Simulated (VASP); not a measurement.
Input of a VASP 6.6.1 run:

File INCAR:

```
ALGO     = Normal         # electronic algorithm
EDIFF    = 1E-6           # SCF threshold, eV
ENCUT    = 500            # plane-wave cutoff, eV
GGA      = PE             # functional
GGA_COMPAT= F            
ISIF     = 2              # what is computed and relaxed
ISMEAR   = -1             # smearing method
LASPH    = T              # aspherical terms in the spheres
LCHARG   = F              # write CHGCAR
LREAL    = F              # projectors in reciprocal space
LWAVE    = F              # write WAVECAR
NBANDS   = 42             # bands
NELM     = 120            # most SCF steps
PREC     = Accurate       # precision mode
SIGMA    = 0.1            # smearing width, eV
```

KPOINTS

```
k-points
0
Gamma
  3 3 3
```

The input POSCAR:

```
P2I3
1.0
    6.9890230000      0.0000000000      0.0000000000
    0.0000000000      6.9890230000      0.0000000000
    0.0000000000      0.0000000000      6.9890230000
I P
6 4
Direct
    0.0000000000      0.5000000000      0.5000000000
    0.0000000000      0.5000000000      0.0000000000
    0.5000000000      0.0000000000      0.5000000000
    0.0000000000      0.0000000000      0.5000000000
    0.5000000000      0.0000000000      0.0000000000
    0.5000000000      0.5000000000      0.0000000000
    0.2500000000      0.2500000000      0.2500000000
    0.2500000000      0.7500000000      0.7500000000
    0.7500000000      0.7500000000      0.2500000000
    0.7500000000      0.2500000000      0.7500000000
```

Potentials or basis: VASP PAW PBE potentials, release 64 (I, P).

The run is started by

```bash
$ cat potpaw_PBE.64/I/POTCAR potpaw_PBE.64/P/POTCAR > POTCAR
$ mpirun -np 1 vasp_std > vasp.out
```

Q: What does it give for the pressure?

A: 0.7 GPa.

Q: Estimate the band gap on the k mesh.

A: 0.16 eV.

Caveat: spin-orbit coupling is left out, which moves the levels of the heavy elements; an odd mesh through Γ misses points on the zone boundary, where band edges can lie.

Cost: the PBE single point behind this (10 atoms in its input) took 1.7 min on one MPI rank of Intel Xeon 8481C. The host was shared with other jobs.
